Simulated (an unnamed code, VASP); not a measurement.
**One calculation of Rh, two programs**

```
Rh
1.0
     2.55974    0.00000    0.00000
    -1.27987    2.38571    0.00000
     0.00000    0.00000    8.66688
Rh
4
Direct
  0.00000 0.00000 0.00000
  0.33333 0.66667 0.25000
  0.00000 0.00000 0.50000
  0.66667 0.33333 0.75000
```

Change from the starting cell: strain +e along x and -e along y -0.0367, strain +e along z and -e/2 along x and y +0.0000.

Alike in both runs: task single point; functional LDA; k mesh 18 × 18 × 6; occupations gaussian, width 0.15 eV; no spin polarisation.

|  | VASP | unnamed code |
| --- | --- | --- |
| version | VASP 6.6.1 | unnamed code |
| potentials or method | VASP PAW LDA potentials, release 64 (Rh_pv), cutoff 520 eV | scalar-relativistic, plane waves, PAW |
| valence electrons in the cell | 60 | 68 |

VASP gave:

* gap on the k mesh at the Fermi level (eV): none
* pressure (GPa): 2.7
* traceless stress, the component that is largest in VASP (GPa): 15.22
* rms of the force components (eV/Å): 0.067

**Question.** Estimate the unnamed code's values.

**Answer.** gap on the k mesh at the Fermi level (eV): none; pressure (GPa): 1.9; traceless stress, the component that is largest in VASP (GPa): 15.19; rms of the force components (eV/Å): 0.066.

LDA's correlation is that of Perdew and Zunger in VASP and of Perdew and Wang (1992) in the unnamed code. Atom by atom the forces differ by 0.001 eV/Å (rms over components). A gap of «none» marks a metal or a gap that the smearing closes. VASP's potentials hold 60 valence electrons a cell and the unnamed code's 68, so a difference there can come from the potentials and not from the codes.

Cost of the runs:

- unnamed code: 30 s of wall time on 2 threads of an Arm Neoverse N1, started by `dft run input.yaml --threads 2 --pin off --max-ram 4096MiB --backend cpu --events-out ev --progress --plain --runs-dir out`.

Each run was timed once on a shared host, so it is rough. A run may also have computed things that aren't shown. The unnamed code was a development build.
